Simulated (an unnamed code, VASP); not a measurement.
## One calculation of MnO, two programs

Contents of POSCAR:

```
MnO
1.0
    2.6723886600      0.0000000000      0.0000000000
    0.0000000000      2.6723886600      0.0000000000
    0.0000000000      0.0000000000      2.6723886600
Mn O
1 1
Direct
    0.0000000000      0.0000000000      0.0000000000
    0.5000000000      0.5000000000      0.5000000000
```

INCAR.step1

```
SYSTEM = MnO
PREC     = Accurate       ! precision mode
ENCUT    = 520            ! plane-wave cutoff, eV
EDIFF    = 1E-5           ! SCF threshold, eV
ISMEAR   = -1             ! smearing method
SIGMA    = 0.05           ! smearing width, eV
LREAL    = .FALSE.        ! projectors in reciprocal space
LASPH    = .TRUE.         ! aspherical terms in the spheres
NELM     = 150            ! most SCF steps
ALGO     = Normal         ! electronic algorithm
ISIF     = 2              ! what is computed and relaxed
LWAVE    = .TRUE.         ! write WAVECAR
ISPIN    = 2              ! spin polarisation
MAGMOM   = 4 0            ! initial moments
LORBIT   = 11             ! projections on sites
LMAXMIX  = 4              ! l up to which the mixer works
NBANDS   = 20             ! bands
GGA      = PE             ! functional
```

Contents of INCAR.step2:

```
SYSTEM = MnO
PREC     = Accurate       ! precision mode
ENCUT    = 520            ! plane-wave cutoff, eV
EDIFF    = 1E-6           ! SCF threshold, eV
ISMEAR   = -1             ! smearing method
SIGMA    = 0.05           ! smearing width, eV
LREAL    = .FALSE.        ! projectors in reciprocal space
LASPH    = .TRUE.         ! aspherical terms in the spheres
NELM     = 150            ! most SCF steps
ALGO     = Normal         ! electronic algorithm
ISIF     = 2              ! what is computed and relaxed
LWAVE    = .FALSE.        ! write WAVECAR
LCHARG   = .TRUE.         ! write CHGCAR
ISPIN    = 2              ! spin polarisation
MAGMOM   = 4 0            ! initial moments
LORBIT   = 11             ! projections on sites
LMAXMIX  = 4              ! l up to which the mixer works
GGA      = PE             ! functional
LHFCALC  = .TRUE.         ! exact exchange
AEXX     = 0.1            ! exact-exchange fraction
HFSCREEN = 0.2            ! screening, 1/A
PRECFOCK = Normal       
LELF     = .TRUE.         ! ELF
LVHAR    = .TRUE.       
NBANDS   = 20             ! bands
ISTART   = 1
```

Contents of KPOINTS:

```
Automatic mesh
0
G
  5 5 5
  0 0 0
```

File input:

```
crystal:
  lattice:
    - [2.67238866, 0.0, 0.0]
    - [0.0, 2.67238866, 0.0]
    - [0.0, 0.0, 2.67238866]
  atoms:
    - { symbol: Mn, position: [0.0, 0.0, 0.0], spin: 4.0 }
    - { symbol: O, position: [0.5, 0.5, 0.5] }
hamiltonian:
  xc: { exchange: pbe, correlation: pbe, exx: { coeff: 0.1, omega: 0.2 } }
  pseudopotentials: { kind: paw }
magnetization:
  spin_polarized: true
kpoints:
  mp_grid: { grid: [5, 5, 5] }
scf:
  occupations: { method: fermi_dirac, width: 0.05 }
output:
  forces: true
  stress: true
  eigenvalues: true
  write_density: true
  write_potential: true
  elf: true
  volumetric_format: npy
```

Alike in both runs: task single point; functional PBE-based screened hybrid with a share of 0.1 of exact exchange and HFSCREEN = 0.2; k mesh 5 × 5 × 5; occupations fermi-dirac, width 0.05 eV; collinear spin.

|  | VASP | unnamed code |
| --- | --- | --- |
| version | VASP 6.6.1 | unnamed code |
| potentials or method | VASP PAW PBE potentials, release 64 (Mn_pv, O) | unnamed-code PAW |
| plane-wave cutoff (eV) | 520 | 420 |
| valence electrons in the cell | 19 | 21 |

The unnamed code gave:

* gap on the k mesh at the Fermi level (eV): 0.53
* least direct gap on the mesh (eV): 1.22
* pressure (GPa): 19.5
* net moment per atom (μB): 2.50
* size of the moment on the site where the two differ most (μB): 4.29

**Question.** What did VASP give for the same quantities?

**Answer.** gap on the k mesh at the Fermi level (eV): 0.53; least direct gap on the mesh (eV): 1.22; pressure (GPa): 20.0; net moment per atom (μB): 2.50; size of the moment on the site where the two differ most (μB): 4.52.

VASP's potentials were made for PBE, not for PBE-based screened hybrid. Site moments also hang on the region over which each program counts them. VASP's potentials hold 19 valence electrons a cell and the unnamed code's 21, so a difference there can come from the potentials and not from the codes.

The k mesh is coarse, so the values compare programs but aren't converged. Noted on the unnamed code's run: the magnetic or orbital state may not be the lowest; odd divisions of the mesh miss points on the zone boundary, where band edges often lie, so the gap on the mesh can be too wide.

Run times:

- unnamed code: 70 s of wall time on 1 NVIDIA H100 GPU, with 2 threads of an AMD EPYC 7R13 (Zen 3).

Each time is that of a single run on a shared host, so it is rough. A time includes anything else that the run computed. The unnamed code was a development build.
